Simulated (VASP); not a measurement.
# As (Pm-3m) in VASP: elastic constants with PBE

Aim: the elastic constants of As with PBE.

Program: VASP 6.6.1. These are calculated values, not measurements. Logs are shortened: lines on timing, memory, paths and dates and some standing lists are left out, and cuts for length are marked.

### 1 The cell of the first run

Symmetry: Pm-3m, No. 221, cubic system. The conventional cell has a = 2.704 Å, b = 2.704 Å, c = 2.704 Å, α = 90.00°, β = 90.00°, γ = 90.00°. As (site symmetry m-3m) has 6 As at 2.70 Å within 3.6 Å.

This isn't the form of As at room conditions, which is rhombohedral.

### 2 Elastic constants, PBE

INCAR

```
SYSTEM = As
ALGO = Normal
EDIFF = 1E-8
ENCUT = 510
GGA = PE
GGA_COMPAT = .FALSE.
IBRION = 6
ISIF = 3
ISMEAR = -1
LASPH = .TRUE.
LCHARG = .FALSE.
LREAL = .FALSE.
LWAVE = .FALSE.
NELM = 120
NFREE = 2
NSW = 1
POTIM = 0.015
PREC = Accurate
SIGMA = 0.05
```

KPOINTS

```
k-points
0
G
  7 7 7
  0 0 0
```

POSCAR

```
As
1.0
    2.7036817444      0.0000000000      0.0000000000
    0.0000000000      2.7036817444      0.0000000000
    0.0000000000      0.0000000000      2.7036817444
As
1
Direct
    0.5000000000      0.5000000000      0.5000000000
```

Potentials or basis: VASP PAW PBE potentials, release 64 (As_d).

Started as:

```
$ cat potpaw_PBE.64/As_d/POTCAR > POTCAR
$ mpirun -np 1 vasp_std > vasp.out
```

OUTCAR:

```text
SYSTEM = As
   EDIFF = 1E-8
   ENCUT = 510
   GGA = PE
   IBRION = 6
   ISIF = 3
   ISMEAR = -1
   LASPH = .TRUE.
   LREAL = .FALSE.
   NELM = 120
   NFREE = 2
   NSW = 1
   POTIM = 0.015
   PREC = Accurate

 ion  position               nearest neighbor table
   1  0.500  0.500  0.500-

  LATTYP: Found a simple cubic cell.
 ALAT       =     2.7036817444

  Lattice vectors:

 A1 = (   2.7036817444,   0.0000000000,   0.0000000000)
 A2 = (   0.0000000000,   2.7036817444,   0.0000000000)
 A3 = (   0.0000000000,   0.0000000000,   2.7036817444)

Analysis of symmetry for initial positions (statically):
=====================================================================
 Subroutine PRICEL returns:
 Original cell was already a primitive cell.

 Routine SETGRP: Setting up the symmetry group for a
 simple cubic supercell.

 Subroutine GETGRP returns: Found 48 space group operations
 (whereof 48 operations were pure point group operations)
 out of a pool of 48 trial point group operations.

The static configuration has the point symmetry O_h .

Analysis of symmetry for dynamics (positions and initial velocities):
=====================================================================
 Subroutine PRICEL returns:
 Original cell was already a primitive cell.

 Routine SETGRP: Setting up the symmetry group for a
 simple cubic supercell.

 Subroutine GETGRP returns: Found 48 space group operations
 (whereof 48 operations were pure point group operations)
 out of a pool of 48 trial point group operations.

The dynamic configuration has the point symmetry O_h .

 Subroutine INISYM returns: Found 48 space group operations
 (whereof 48 operations are pure point group operations),
 and found     1 'primitive' translations

----------------------------------------------------------------------------------------

                                     Primitive cell

  volume of cell :      19.7636

  direct lattice vectors                    reciprocal lattice vectors
     2.703681744  0.000000000  0.000000000     0.369866018  0.000000000  0.000000000
     0.000000000  2.703681744  0.000000000     0.000000000  0.369866018  0.000000000
     0.000000000  0.000000000  2.703681744     0.000000000  0.000000000  0.369866018

  length of vectors
     2.703681744  2.703681744  2.703681744     0.369866018  0.369866018  0.369866018

  position of ions in fractional coordinates (direct lattice)
     0.500000000  0.500000000  0.500000000

  ion indices of the primitive-cell ions
   primitive index   ion index
                 1           1

----------------------------------------------------------------------------------------

 KPOINTS: k-points

Automatic generation of k-mesh.
 Grid dimensions read from file:
 generate k-points for:    7    7    7

 Generating k-lattice:

  Cartesian coordinates                     Fractional coordinates (reciprocal lattice)
     0.052838003  0.000000000  0.000000000     0.142857143  0.000000000  0.000000000
     0.000000000  0.052838003  0.000000000     0.000000000  0.142857143  0.000000000
     0.000000000  0.000000000  0.052838003     0.000000000  0.000000000  0.142857143

  Length of vectors
     0.052838003  0.052838003  0.052838003

  Shift w.r.t. Gamma in fractional coordinates (k-lattice)
     0.000000000  0.000000000  0.000000000

 Subroutine IBZKPT returns following result:
 ===========================================
[... 62 lines left out ...]
     AMIX     =   0.40;   BMIX     =  1.00
     AMIX_MAG =   1.60;   BMIX_MAG =  1.00
  volume/ion in A,a.u.               =      19.76       133.37
  Fermi-wavevector in a.u.,A,eV,Ry     =   1.493309  2.821945 30.340608  2.229972
  Thomas-Fermi vector in A             =   2.605726
   LORBIT       =      0    0 simple, 1 ext, 2 COOP (PROOUT), +10 PAW based schemes
   GGA     = PE    functional components
   LHFCALC =     F    Hartree Fock is set to
   AEXX    =    0.0000 exact exchange contribution
   IVDW    =     0    specifies the selected vdW correction
   LEPSILON=     F    determine dielectric tensor
   LRPA    =     F    only Hartree local field effects (RPA)
 finite differences with symmetry
 non-spin polarized calculation
  energy-cutoff  :      510.00
  volume of cell :       19.76
 maximum number of plane-waves:       526
 NGX is ok and might be reduce to    20
   NGX =  9   NGY =  9   NGZ =  9

--------------------------------------- Ionic step        1  -------------------------------------------

 number of electron      14.9999963 magnetization

 Free energy of the ion-electron system (eV)
  ---------------------------------------------------
  ext. energy  EPLUGINS =         0.00000000
  ---------------------------------------------------
  free energy    TOTEN  =        -4.59529403 eV

  energy without entropy =       -4.59102849  energy(sigma->0) =       -4.59316126

------------------------ aborting loop because EDIFF is reached ----------------------------------------

  FORCE on cell =-STRESS in cart. coord.  units (eV):
  Direction    XX          YY          ZZ          XY          YZ          ZX
  --------------------------------------------------------------------------------------
  -------------------------------------------------------------------------------------
  Total        0.3350853      0.3350853      0.3350853      0.0000000      0.0000000      0.0000000
  in kB       27.1643427     27.1643427     27.1643427      0.0000000      0.0000000      0.0000000
  external PRESSURE =      27.1643427 kB  Pullay stress =       0.0000000 kB
[... 86 lines left out ...]
  FREE ENERGIE OF THE ION-ELECTRON SYSTEM (eV)
  ---------------------------------------------------
  free  energy   TOTEN  =        -4.5857803917 eV

  energy  without entropy=       -4.5817922586  energy(sigma->0) =       -4.58378633

[... ionic steps 4 to 12 ...]

--------------------------------------- Ionic step       13  -------------------------------------------

 number of electron      14.9999963 magnetization

------------------------ aborting loop because EDIFF is reached ----------------------------------------
[... 65 lines left out ...]
--------------------------------------- Ionic step       15  -------------------------------------------

 number of electron      14.9999975 magnetization

 Free energy of the ion-electron system (eV)
  ---------------------------------------------------
  ext. energy  EPLUGINS =         0.00000000
  ---------------------------------------------------
  free energy    TOTEN  =        -4.59531467 eV

  energy without entropy =       -4.59104914  energy(sigma->0) =       -4.59318190

 E-fermi :   3.9908     XC(G=0): -11.1829

 val. band max:        3.5784861601   @ k =   0.4286   0.2857   0.1429
 cond. band min:       4.0414433644   @ k =   0.4286   0.2857   0.2857
 fundamental gap:      0.4629572043
 Fermi energy:         3.9908480583

 k-point     1 :       0.0000    0.0000    0.0000
  band No.  band energies     occupation
      1     -31.8823      2.00000
      2     -31.8823      2.00000
      3     -31.7781      2.00000
      4     -31.7781      2.00000
      5     -31.7781      2.00000
      6     -10.8570      2.00000
      7       8.2778      0.00000
      8       8.2778      0.00000
      9       8.2778      0.00000
     10      12.7323      0.00000
     11      12.7323      0.00000
[... 292 lines left out ...]
  FREE ENERGIE OF THE ION-ELECTRON SYSTEM (eV)
  ---------------------------------------------------
  free  energy   TOTEN  =        -4.5953146693 eV

  energy  without entropy=       -4.5910491370  energy(sigma->0) =       -4.59318190

 INTERNAL STRAIN TENSORS FROM STRAINED CELLS
 ============================================

 INTERNAL STRAIN TENSOR FOR ION    1 for displacements in x,y,z  (eV/Angst):
          X           Y           Z          XY          YZ          ZX
  --------------------------------------------------------------------------------
  x     0.00000     0.00000     0.00000     0.00000     0.00000    -0.00000
  y     0.00000     0.00000     0.00000     0.00000     0.00000     0.00000
  z     0.00000     0.00000     0.00000     0.00000     0.00000     0.00000

 INTERNAL STRAIN TENSORS FROM DISPLACED ATOMS
 ============================================

 INTERNAL STRAIN TENSOR FOR ION    1 for displacements in x,y,z  (eV/Angst):
          X           Y           Z          XY          YZ          ZX
  --------------------------------------------------------------------------------
  x     0.00000     0.00000     0.00000     0.00000     0.00000     0.00000
  y     0.00000     0.00000     0.00000     0.00000     0.00000     0.00000
  z     0.00000     0.00000     0.00000     0.00000     0.00000     0.00000

 Eigenvectors and eigenvalues of the dynamical matrix
 ----------------------------------------------------

   1 f  =    0.000000 THz     0.000000 2PiTHz    0.000000 cm-1     0.000000 meV
             X         Y         Z           dx          dy          dz
      1.351841  1.351841  1.351841     0.000000   -1.000000    0.000000

   2 f  =    0.000000 THz     0.000000 2PiTHz    0.000000 cm-1     0.000000 meV
             X         Y         Z           dx          dy          dz
      1.351841  1.351841  1.351841    -1.000000    0.000000    0.000000

   3 f  =    0.000000 THz     0.000000 2PiTHz    0.000000 cm-1     0.000000 meV
             X         Y         Z           dx          dy          dz
      1.351841  1.351841  1.351841     0.000000    0.000000    1.000000

--------------------------------------------------------------------------------------------------------

 ELASTIC MODULI CONTR FROM IONIC RELAXATION (kBar)
 Direction    XX          YY          ZZ          XY          YZ          ZX
 --------------------------------------------------------------------------------
 XX           0.0000      0.0000      0.0000      0.0000      0.0000      0.0000
 YY           0.0000      0.0000      0.0000      0.0000      0.0000      0.0000
 ZZ           0.0000      0.0000      0.0000      0.0000      0.0000      0.0000
 XY           0.0000      0.0000      0.0000      0.0000      0.0000      0.0000
 YZ           0.0000      0.0000      0.0000      0.0000      0.0000      0.0000
 ZX           0.0000      0.0000      0.0000      0.0000      0.0000      0.0000
 --------------------------------------------------------------------------------

 TOTAL ELASTIC MODULI (kBar)
 Direction    XX          YY          ZZ          XY          YZ          ZX
 --------------------------------------------------------------------------------
 XX        3058.2060   -155.8199   -155.8199     -0.0000     -0.0000      0.0000
 YY        -155.8199   3058.2060   -155.8199      0.0000      0.0000      0.0000
 ZZ        -155.8199   -155.8199   3058.2060     -0.0000     -0.0000     -0.0000
 XY          -0.0000      0.0000     -0.0000    115.1388      0.0000      0.0000
 YZ          -0.0000      0.0000     -0.0000      0.0000    115.1388      0.0000
 ZX           0.0000      0.0000     -0.0000      0.0000      0.0000    115.1388
 --------------------------------------------------------------------------------
```

Run time: 59 s. Hardware: 1 thread of Intel Xeon 6975P-C (Granite Rapids), shared host; peak memory 0.15 GiB.

What came out:

| Quantity | Value |
| --- | --- |
| Elastic constants C11, C12, C44 | 309, -13, 12 GPa |
| Voigt bulk modulus | 94 GPa |

Elastic tensor in Voigt notation (GPa, in the Cartesian axes of the cell as first typed):
```
309 -13 -13   0   0   0
-13 309 -13   0   0   0
-13 -13 309   0   0   0
  0   0   0  12   0   0
  0   0   0   0  12   0
  0   0   0   0   0  12
```

Clamped-ion elastic tensor (GPa):
```
309 -13 -13   0   0   0
-13 309 -13   0   0   0
-13 -13 309   0   0   0
  0   0   0  12   0   0
  0   0   0   0  12   0
  0   0   0   0   0  12
```

On the elastic constants: the cell is under a pressure of 2.7 GPa, the mean of the first three numbers on the first "in kB" line of OUTCAR. By the convention of its IBRION = 6 tables, VASP leaves the pressure out of the nine constants of the upper-left block (C11, C12, …, C33). The slopes of stress against strain, which give the moduli and decide stability, include it. So 2.7 GPa was added to those nine, and the others, such as C44, are unchanged. That makes C11 309 GPa in place of 306, and the Voigt bulk modulus 94 GPa in place of 92. The table in the OUTCAR excerpt is as VASP printed it.

Caveat: the cell is under stress, which shifts elastic constants.
